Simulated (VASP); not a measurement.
Wanted: the native input for a VASP 6.6.1 run.

* Task: single point
* Functional: PBEsol
* Potentials or basis: VASP PAW PBE potentials, release 64 (I)
* Cutoff: 500 eV
* k mesh: 16 × 16 × 14
* Occupations: fermi-dirac, width 0.1 eV
* Spin: no spin polarisation
* Dipole correction: no
* Further INCAR settings: ALGO = Normal; EDIFF = 1e-06; NBANDS = 10

The structure of I lies in POSCAR:

```
I
1.0
    2.7767770157      0.0000000000      0.0000000000
   -1.3883885079      2.4047594362      0.0000000000
    0.0000000000      0.0000000000      2.5939564169
I
1
Direct
    0.0000000000      0.0000000000      0.0000000000
```

These files were run (other wordings do the same):

INCAR

```
ALGO = Normal ; EDIFF = 1E-6
ENCUT = 500 ; GGA = PS
GGA_COMPAT = False ; ISIF = 2
ISMEAR = -1 ; LASPH = True
LCHARG = False ; LREAL = False
LWAVE = False ; NBANDS = 10
NELM = 120 ; PREC = Accurate
SIGMA = 0.1
```

KPOINTS

```
k-points
0
Gamma
  16 16 14
```

Potentials or basis: VASP PAW PBE potentials, release 64 (I).

The run is started by

```console
$ cat potpaw_PBE.64/I/POTCAR > POTCAR
$ mpirun -np 1 vasp_std > vasp.out
```

It gave:

```json
{
  "Pressure": "120.4 GPa",
  "Band gap on the k mesh": "zero (an odd number of electrons rules out a gap without spin polarisation)"
}
```

Caveat: the cell stands under pressure; the PAW data sets were made with another functional, which shifts forces and pressure a little; spin-orbit coupling is left out, which moves the levels of the heavy elements; an odd number of electrons without spin polarisation forces a metal; a magnetic or distorted state may lie lower.

Run time: 23 s on 1 thread of Intel Xeon 8481C, on a shared host, peak memory 0.15 GiB.
